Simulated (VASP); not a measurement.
# LiNbO3 (P1) in VASP: single point with LDA

Aim: the single point of LiNbO3 with LDA.

Everything below comes from runs of VASP 6.6.1. Logs are shortened: lines on timing, memory, paths and dates and some standing lists are left out, and cuts for length are marked.

## Step 1: The cell of the first run

The typed cell holds 10 atoms: a = 5.401 Å, b = 5.401 Å, c = 5.401 Å, α = 56.64°, β = 56.64°, γ = 56.64°.

## Step 2: Single point, LDA (atom 5 (O) moved +0.100 Å along Cartesian [1 1 0])

File INCAR:

```
SYSTEM = LiNbO3
PREC     = Accurate       ! precision mode
ENCUT    = 520            ! plane-wave cutoff, eV
EDIFF    = 1E-6           ! SCF threshold, eV
ISMEAR   = 0              ! smearing method
SIGMA    = 0.05           ! smearing width, eV
LREAL    = .False.        ! projectors in reciprocal space
LASPH    = .True.         ! aspherical terms in the spheres
NELM     = 100            ! most SCF steps
ALGO     = Normal         ! electronic algorithm
ISIF     = 2              ! what is computed and relaxed
LWAVE    = .False.        ! write WAVECAR
LCHARG   = .True.         ! write CHGCAR
LELF     = .True.         ! ELF
LVHAR    = .True.       
NBANDS   = 45             ! bands
```

File KPOINTS:

```
regular mesh
0
Gamma
  6 6 6
  0 0 0
```

File POSCAR:

```
LiNbO3
1.0
    2.5620337041      1.4791908488      4.5184286557
   -2.5620337041      1.4791908488      4.5184286557
    0.0000000000     -2.9583816974      4.5184286558
Li Nb O
2 2 6
Direct
    0.2500000000      0.2500000000      0.2500000000
    0.7500000000      0.7500000000      0.7500000000
    0.0000000000      0.0000000000      0.0000000000
    0.5000000000      0.5000000000      0.5000000000
    0.1472011443      0.3687333959      0.7340654598
    0.7500000000      0.1254341576      0.3745658424
    0.3745658424      0.7500000000      0.1254341576
    0.8745658424      0.6254341576      0.2500000000
    0.2500000000      0.8745658424      0.6254341576
    0.6254341576      0.2500000000      0.8745658424
```

Potentials or basis: VASP PAW LDA potentials, release 64 (Li_sv, Nb_sv, O).

Run with:

```
cat potpaw_LDA.64/Li_sv/POTCAR potpaw_LDA.64/Nb_sv/POTCAR potpaw_LDA.64/O/POTCAR > POTCAR
mpirun -np 1 vasp_std > vasp.out
```

OUTCAR:

```text
SYSTEM = LiNbO3
   PREC = Accurate
   ENCUT = 520
   EDIFF = 1E-6
   ISMEAR = 0
   LREAL = .False.
   LASPH = .True.
   NELM = 100
   ISIF = 2

 ion  position               nearest neighbor table
   1  0.250  0.250  0.250-   9 1.92  10 1.92   8 1.92
   2  0.750  0.750  0.750-   6 1.92   7 1.92   5 2.00
   3  0.000  0.000  0.000-   8 1.97   7 1.97  10 1.97   9 1.97   6 1.97   5 2.00
   4  0.500  0.500  0.500-   5 1.89   8 1.97   6 1.97   9 1.97   7 1.97  10 1.97
   5  0.147  0.369  0.734-   4 1.89   2 2.00   3 2.00
   6  0.750  0.125  0.375-   2 1.92   4 1.97   3 1.97
   7  0.375  0.750  0.125-   2 1.92   3 1.97   4 1.97
   8  0.875  0.625  0.250-   1 1.92   3 1.97   4 1.97
   9  0.250  0.875  0.625-   1 1.92   4 1.97   3 1.97
  10  0.625  0.250  0.875-   1 1.92   3 1.97   4 1.97

  LATTYP: Found a trigonal (rhomboedric) cell.
 ALAT       =     5.4007610376
 COS(alpha) =     0.5499199643

  Lattice vectors:

 A1 = (   2.5620337041,   1.4791908488,   4.5184286557)
 A2 = (  -2.5620337041,   1.4791908488,   4.5184286557)
 A3 = (   0.0000000000,  -2.9583816974,   4.5184286558)

Analysis of symmetry for initial positions (statically):
=====================================================================
 Subroutine PRICEL returns:
 Original cell was already a primitive cell.

 Routine SETGRP: Setting up the symmetry group for a
 trigonal (rhombohedral) supercell.

 Subroutine GETGRP returns: Found  1 space group operations
 (whereof  1 operations were pure point group operations)
 out of a pool of 12 trial point group operations.

The static configuration has the point symmetry C_1 .

Analysis of symmetry for dynamics (positions and initial velocities):
=====================================================================
 Subroutine PRICEL returns:
 Original cell was already a primitive cell.

 Routine SETGRP: Setting up the symmetry group for a
 trigonal (rhombohedral) supercell.

 Subroutine GETGRP returns: Found  1 space group operations
 (whereof  1 operations were pure point group operations)
 out of a pool of 12 trial point group operations.

The dynamic configuration has the point symmetry C_1 .

 Subroutine INISYM returns: Found  1 space group operations
 (whereof  1 operations are pure point group operations),
 and found     1 'primitive' translations

----------------------------------------------------------------------------------------

                                     Primitive cell

[... 115 lines left out ...]
   TEBEG  =    0.0;   TEEND  =   0.0 temperature during run
   PSTRESS=    0.0 pullay stress
   NELECT =      68.0000    total number of electrons
   NUPDOWN=      -1.0000    fix difference up-down
   EMIN   =  10.00;   EMAX   =-10.00  energy-range for DOS
   EFERMI =   0.00;   METHOD = LEGACY
   ISMEAR =     0;   SIGMA  =   0.05  broadening in eV -4-tet -1-fermi 0-gaus
   EFERMI_NEDOS =   21; number of points for ismear=-14 and -15
   IALGO  =     38    algorithm
   IMIX   =      4    mixing-type and parameters
     AMIX     =   0.40;   BMIX     =  1.00
     AMIX_MAG =   1.60;   BMIX_MAG =  1.00
  volume/ion in A,a.u.               =      10.27        69.33
  Fermi-wavevector in a.u.,A,eV,Ry     =   1.426687  2.696047 27.693767  2.035434
  Thomas-Fermi vector in A             =   2.546937
   LORBIT       =      0    0 simple, 1 ext, 2 COOP (PROOUT), +10 PAW based schemes
   GGA     = CA    functional components
   LHFCALC =     F    Hartree Fock is set to
   AEXX    =    0.0000 exact exchange contribution
   IVDW    =     0    specifies the selected vdW correction
   LEPSILON=     F    determine dielectric tensor
   LRPA    =     F    only Hartree local field effects (RPA)
 non-spin polarized calculation
 Gauss-broadening in eV      SIGMA  =   0.05
  energy-cutoff  :      520.00
  volume of cell :      102.74
 maximum number of plane-waves:      2804
   NGX = 21   NGY = 21   NGZ = 21

 number of electron      67.9999985 magnetization

 Free energy of the ion-electron system (eV)
  ---------------------------------------------------
  ext. energy  EPLUGINS =         0.00000000
  ---------------------------------------------------
  free energy    TOTEN  =       -87.29036665 eV

  energy without entropy =      -87.29036665  energy(sigma->0) =      -87.29036665

 E-fermi :   4.0804     XC(G=0): -11.5010

 val. band max:        3.7975075379   @ k =   0.0000  -0.1667   0.1667
 cond. band min:       6.3789249446   @ k =  -0.0000   0.5000   0.5000
 fundamental gap:      2.5814174068
 Fermi energy:         4.0804037588

 k-point     1 :       0.0000    0.0000    0.0000
  band No.  band energies     occupation
      1     -50.1943      2.00000
      2     -50.0556      2.00000
      3     -37.8950      2.00000
      4     -37.7476      2.00000
      5     -26.6579      2.00000
      6     -26.6325      2.00000
[... 1141 lines left out ...]
     44      13.5986      0.00000
     45      14.0739      0.00000

 [... further k-points ...]

------------------------ aborting loop because EDIFF is reached ----------------------------------------

  FORCE on cell =-STRESS in cart. coord.  units (eV):
  Direction    XX          YY          ZZ          XY          YZ          ZX
  --------------------------------------------------------------------------------------
  -------------------------------------------------------------------------------------
  Total        0.5880607      1.2053166      0.7285209      0.4299315      0.7173177      0.3112447
  in kB        9.1703306     18.7959379     11.3606938      6.7044340     11.1859888      4.8536089
  external PRESSURE =      13.1089874 kB  Pullay stress =       0.0000000 kB

 VOLUME and BASIS-vectors are now :
 -----------------------------------------------------------------------------
  energy-cutoff  :      520.00
  volume of cell :      102.74
      direct lattice vectors                 reciprocal lattice vectors
     2.562033704  1.479190849  4.518428656     0.195157464  0.112674214  0.073771959
    -2.562033704  1.479190849  4.518428656    -0.195157464  0.112674214  0.073771959
     0.000000000 -2.958381697  4.518428656     0.000000000 -0.225348429  0.073771959

 POSITION                                       TOTAL-FORCE (eV/Angst)
 -----------------------------------------------------------------------------------
      0.00000      0.00000      3.38882         0.010469     -0.011664      0.040046
      0.00000      0.00000     10.16646         0.072724      0.028582      0.003902
      0.00000      0.00000      0.00000         0.131662     -0.236452     -0.153783
      0.00000      0.00000      6.77764         0.048063      0.454202      0.316314
     -0.56757     -1.40848      5.64804        -0.688423     -1.158892     -0.681815
      1.60016      0.18683      5.64804         0.318560      0.345168     -0.094613
     -0.96187      1.29237      5.64804        -0.102100      0.196957     -0.049048
      0.63828      1.47919      7.90725         0.130340      0.441675      0.267925
     -1.60016     -0.18683      7.90725        -0.080593     -0.042864      0.050580
      0.96187     -1.29237      7.90725         0.159297     -0.016713      0.300492
 -----------------------------------------------------------------------------------
    total drift:                               -0.000045     -0.000025     -0.000062

  FREE ENERGIE OF THE ION-ELECTRON SYSTEM (eV)
  ---------------------------------------------------
  free  energy   TOTEN  =       -87.2903666479 eV

  energy  without entropy=      -87.2903666479  energy(sigma->0) =      -87.29036665
```

Run time: 7.6 min. Hardware: 1 thread of Intel Xeon Platinum 8488C (Sapphire Rapids), shared host; peak memory 0.48 GiB.

Results:

```
Free energy            : -87.2904 eV
Largest force          : 1.511 eV/Å
Band gap on the k mesh : 2.58 eV (least direct gap 2.68 eV)
```

Forces in eV/Å, atoms in the order of the input:
```
Li   0.010 -0.012  0.040
Li   0.073  0.029  0.004
Nb   0.132 -0.236 -0.154
Nb   0.048  0.454  0.316
O   -0.688 -1.159 -0.682
O    0.319  0.345 -0.095
O   -0.102  0.197 -0.049
O    0.130  0.442  0.268
O   -0.081 -0.043  0.051
O    0.159 -0.017  0.300
```

Caveat: the cell differs from its parent crystal (atom 5 (O) moved +0.100 Å along Cartesian [1 1 0]); the cutoff is under 1.25 times the usual one of these potentials, so pressure, stress and relaxed cells hold a basis-set (Pulay) error; forces of over 1 eV/Å act on the atoms, so gaps and moduli don't describe the material at rest.
